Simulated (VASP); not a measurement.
Write the native input for VASP 6.6.1 that does the following.

```
Task                   : single point
Functional             : PBE
Dispersion             : D3(BJ)
Potentials or basis    : VASP PAW PBE potentials, release 64 (Hf_pv, Te)
Cutoff                 : 400 eV
k mesh                 : 12 × 12 × 1
Occupations            : gaussian, width 0.1 eV
Spin                   : no spin polarisation
Dipole correction      : yes
Further INCAR settings : ALGO = Normal; EDIFF = 1e-06; NBANDS = 18; NELMDL = -8
```

The structure of HfTe2 lies in POSCAR:

```
HfTe2
1.0
    4.0090000000      0.0000000000      0.0000000000
   -2.0045000000      3.4718958438      0.0000000000
    0.0000000000      0.0000000000     32.0000000000
Hf Te
1 2
Direct
    0.0000000000      0.0000000000      0.5000000000
    0.3333333333      0.6666666667      0.5619218750
    0.6666666667      0.3333333333      0.4380781250
```

These files were run (other wordings do the same):

INCAR

```
ALGO = Normal
DIPOL = 0.5 0.5 0.500
EDIFF = 1E-6
ENCUT = 400
GGA = PE
GGA_COMPAT = F
IDIPOL = 3
ISIF = 2
ISMEAR = 0
IVDW = 12
LASPH = T
LCHARG = F
LDIPOL = T
LREAL = F
LWAVE = F
NBANDS = 18
NELM = 120
NELMDL = -8
PREC = Accurate
SIGMA = 0.1
```

KPOINTS

```
k-points
0
Gamma
  12 12 1
```

Potentials or basis: VASP PAW PBE potentials, release 64 (Hf_pv, Te).

Launch:

```console
$ cat potpaw_PBE.64/Hf_pv/POTCAR potpaw_PBE.64/Te/POTCAR > POTCAR
$ mpirun -np 1 vasp_std > vasp.out
```

Results of the run:

The largest force is 1.802 eV/Å and the band gap on the k mesh is zero (bands 11 and 12 overlap by 0.51 eV). The dispersion energy per atom is -0.275 eV.

Caveat: spin-orbit coupling is left out, which moves the levels of the heavy elements.

Run time: 3.3 min on 1 thread of Intel Xeon 8481C (shared host), peak memory 0.47 GiB.
